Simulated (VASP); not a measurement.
YLuN2:

```
Y N Lu
1.0
     3.40904    0.00000    0.00000
     0.00000    3.40904    0.00000
     0.00000    0.00000    4.81884
Y N Lu
1 2 1
Direct
  0.00000 0.00000 0.00000
  0.00000 0.00000 0.50000
  0.50000 0.50000 0.00000
  0.50000 0.50000 0.50000
```

Base run:

- Program: VASP 6.6.1
- Functional: LDA
- Potentials or basis: VASP PAW PBE potentials, release 64 (Y_sv, N, Lu)
- Cutoff: 600 eV
- k mesh: 6 × 6 × 4
- Occupations: fermi-dirac, width 0.02 eV
- Spin: no spin polarisation

Its results: band gap on the k mesh zero (bands 23 and 24 overlap by 0.05 eV); pressure -8.0 GPa.

Question: The run is repeated on the same cell with these changes: functional from LDA to PBEsol. What comes out?

Answer: Band gap on the k mesh zero (bands 23 and 24 overlap by 0.02 eV); pressure -3.8 GPa.

PBEsol binds less tightly than LDA, so the same cell stands under more pressure.

Caveats: the cell stands under tension; semilocal functionals underestimate gaps, and a narrow one can read as zero; the PAW data sets were made with another functional, which shifts forces and pressure a little; spin-orbit coupling is left out, which moves the levels of the heavy elements.

Wall time of the runs with 4 atoms in the input: LDA single point, 54 s on one MPI rank of Intel Xeon 8481C; PBEsol single point, 84 s on one MPI rank of AMD EPYC (Zen 3). Launch command: `mpirun -np 1 vasp_std > vasp.out`. The times give a sense of scale, and aren't a controlled comparison. The hosts were shared with other jobs.
